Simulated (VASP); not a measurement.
Input of a VASP 6.6.1 run:

The input INCAR:

```
PREC     = Accurate       # precision mode
ENCUT    = 600            # plane-wave cutoff, eV
EDIFF    = 1E-6           # SCF threshold, eV
ISMEAR   = 0              # smearing method
SIGMA    = 0.05           # smearing width, eV
LREAL    = False          # projectors in reciprocal space
LASPH    = True           # aspherical terms in the spheres
NELM     = 60             # most SCF steps
ALGO     = Normal         # electronic algorithm
ISIF     = 3              # what is computed and relaxed
LWAVE    = False          # write WAVECAR
LCHARG   = False          # write CHGCAR
GGA      = PS             # functional
IBRION   = 2              # ionic algorithm
NSW      = 100            # ionic steps
EDIFFG   = -0.01          # ionic threshold
```

File KPOINTS:

```
Automatic mesh
0
Gamma
  12 12 10
```

POSCAR

```
BN
1.0
    1.2520973351     -2.1686962004      0.0000000000
    2.5041946702      0.0000000000      0.0000000000
    1.2520973351     -0.7228987335      6.9630584905
B N
2 2
Direct
    0.4713130276      0.5293013355      0.4988810209
    0.0290632777     -0.0289250301      0.9999900631
    0.8462143424      0.8282710127      0.4853829850
    0.3209763522      0.3389196820      1.0130449310
```

Potentials or basis: VASP PAW PBE potentials, release 64 (B, N).

The run is started by

```console
$ cat potpaw_PBE.64/B/POTCAR potpaw_PBE.64/N/POTCAR > POTCAR
$ mpirun -np 1 vasp_std > vasp.out
```

(1) What does it give for the relaxed cell?

(2) Estimate the space group after relaxing (to 0.1 Å).

(3) What does it give for the relaxed volume?

Results:

(1) a = 2.505 Å, b = 2.505 Å, c = 6.944 Å, α = 79.67°, β = 79.41°, γ = 60.00°.

(2) Cm (No. 8).

(3) 9.22 Å³/atom.

Caveat: the PAW data sets were made with another functional, which shifts forces and pressure a little.

Run time: the PBEsol cell relaxation behind this (4 atoms in its input) took 1.8 h of wall time on one MPI rank of virtual AMD Turin. The host was shared with other jobs, which can slow a run.
